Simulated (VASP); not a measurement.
Input of a VASP 6.6.1 run:

File POSCAR:

```
GaAs
1.0
    0.0000000000      2.6512506050      2.6512506050
    2.6512506050      0.0000000000      2.6512506050
    2.6512506050      2.6512506050      0.0000000000
Ga As
1 1
Direct
    0.0000000000      0.0000000000      0.0000000000
    0.5000000000      0.5000000000      0.5000000000
```

Contents of INCAR.step1:

```
SYSTEM = GaAs
PREC     = Accurate       ! precision mode
ENCUT    = 520            ! plane-wave cutoff, eV
EDIFF    = 1E-5           ! SCF threshold, eV
ISMEAR   = 0              ! smearing method
SIGMA    = 0.05           ! smearing width, eV
LREAL    = .FALSE.        ! projectors in reciprocal space
LASPH    = .TRUE.         ! aspherical terms in the spheres
NELM     = 80             ! most SCF steps
ALGO     = Normal         ! electronic algorithm
ISIF     = 2              ! what is computed and relaxed
LWAVE    = .TRUE.         ! write WAVECAR
LCHARG   = .FALSE.        ! write CHGCAR
GGA      = PE             ! functional
NBANDS   = 16             ! bands
```

INCAR.step2

```
SYSTEM = GaAs
PREC     = Accurate       ! precision mode
ENCUT    = 520            ! plane-wave cutoff, eV
EDIFF    = 1E-6           ! SCF threshold, eV
ISMEAR   = 0              ! smearing method
SIGMA    = 0.05           ! smearing width, eV
LREAL    = .FALSE.        ! projectors in reciprocal space
LASPH    = .TRUE.         ! aspherical terms in the spheres
NELM     = 80             ! most SCF steps
ALGO     = Normal         ! electronic algorithm
ISIF     = 2              ! what is computed and relaxed
LWAVE    = .FALSE.        ! write WAVECAR
LCHARG   = .FALSE.        ! write CHGCAR
GGA      = PE             ! functional
LHFCALC  = .TRUE.         ! exact exchange
AEXX     = 0.25           ! exact-exchange fraction
PRECFOCK = Normal       
ISTART   = 1            
NBANDS   = 16             ! bands
```

Contents of KPOINTS:

```
regular mesh
0
G
  6 6 6
  0 0 0
```

Potentials or basis: VASP PAW PBE potentials, release 64 (Ga_d, As).

Launch:

```sh
$ cat potpaw_PBE.64/Ga_d/POTCAR potpaw_PBE.64/As/POTCAR > POTCAR
$ cp INCAR.step1 INCAR
$ mpirun -np 1 vasp_std > vasp.out
$ cp INCAR.step2 INCAR
$ mpirun -np 1 vasp_std > vasp.out
```

(1) Predict the pressure.

(2) Estimate the band gap on the k mesh.

Answers

(1) 0.7 GPa.

(2) zero (bands 9 and 10 overlap by 4.32 eV).

Caveat: the PAW data sets were made with another functional, which shifts forces and pressure a little.

Timing: the PBE0 single point behind this (2 atoms in its input) needed 43 min (wall time) on one MPI rank of Intel Xeon Platinum 8488C (Sapphire Rapids). The host was shared with other jobs, which can slow a run.
